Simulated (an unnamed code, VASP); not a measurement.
**V: VASP beside the unnamed code**

```
V
1.0
     0.00000    1.89500    1.89500
     1.89500    0.00000    1.89500
     1.89500    1.89500    0.00000
V
1
Cartesian
  0.0000 0.0000 0.0000
```

Alike in both runs: task electric field gradients; functional PBE; k mesh 16 × 16 × 16; occupations fermi-dirac, width 0.05 eV; collinear spin.

```csv
,VASP,unnamed code
version,VASP 6.6.1,unnamed code
potentials or method,"VASP PAW PBE potentials, release 64 (V_sv)","PAW with the unnamed code's default frozen-core files, scalar-relativistic"
plane-wave cutoff (eV),520,420
valence electrons in the cell,13,13
```

VASP gave:

* pressure (GPa): 4.1
* net moment per atom (μB): 0.00

Question: Which values does the unnamed code return?

Answer: Pressure (GPa): 3.9; net moment per atom (μB): 0.00.

With one functional, cell and mesh, what is left measures potentials, basis and numerics. The unnamed code's warnings: seeded moment not kept.

Cost of the runs:

|  | VASP | unnamed code |
| --- | --- | --- |
| wall time | not given | 8 s |
| run on | 1 core | 1 thread |
| processor | Intel Xeon 6975P-C (Granite Rapids) | Intel Xeon 6975P-C (Granite Rapids) |
| launch command | `mpirun -np 1 vasp_std > vasp.out` | `dft run input.yaml --threads 1 --pin off --max-ram 3072MiB --backend cpu --events-out ev --progress --plain --runs-dir out` |

Each run was timed once on a host shared with other jobs, which can slow it. A time includes anything else that the run computed. The unnamed code was a development build. These times show the scale of the cost.
